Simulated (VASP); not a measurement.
Input of a VASP 6.6.1 run:

INCAR

```
SYSTEM = Si3Br
PREC = Accurate
ENCUT = 500
EDIFF = 1E-6
ISMEAR = 0
SIGMA = 0.2
LREAL = .FALSE.
LASPH = .TRUE.
NELM = 120
ALGO = Normal
ISIF = 2
LWAVE = .FALSE.
LCHARG = .TRUE.
GGA = PE
LELF = .TRUE.
LVHAR = .TRUE.
NBANDS = 18
GGA_COMPAT = .FALSE.
```

KPOINTS

```
regular mesh
0
G
  6 6 6
  0 0 0
```

Contents of POSCAR:

```
Si3Br
1.0
   -2.6722689580      2.6722689580      3.6312635995
    2.6722689580     -2.6722689580      3.6312635995
    2.6722689580      2.6722689580     -3.6312635995
Si Br
3 1
Direct
    0.7500000000      0.2500000000      0.5000000000
    1.0720924440      0.5720924440      0.5000000000
    0.4279075560     -0.0720924440      0.5000000000
    0.5000000000      0.5000000000      0.0000000000
```

Potentials or basis: VASP PAW PBE potentials, release 64 (Si, Br).

The run is started by

```bash
$ cat potpaw_PBE.64/Si/POTCAR potpaw_PBE.64/Br/POTCAR > POTCAR
$ mpirun -np 1 vasp_std > vasp.out
```

(1) Predict the band gap on the k mesh.

(2) What does it give for the pressure?

(3) Estimate the largest force.

## Answers

(1) zero (an odd number of electrons rules out a gap without spin polarisation).

(2) 0.0 GPa.

(3) 0.003 eV/Å.

Caveat: an odd number of electrons without spin polarisation forces a metal; a magnetic or distorted state may lie lower.

The PBE single point behind this (4 atoms in its input) took 74 s on one MPI rank of Intel Xeon 8481C. The host was shared with other jobs, which can slow a run.
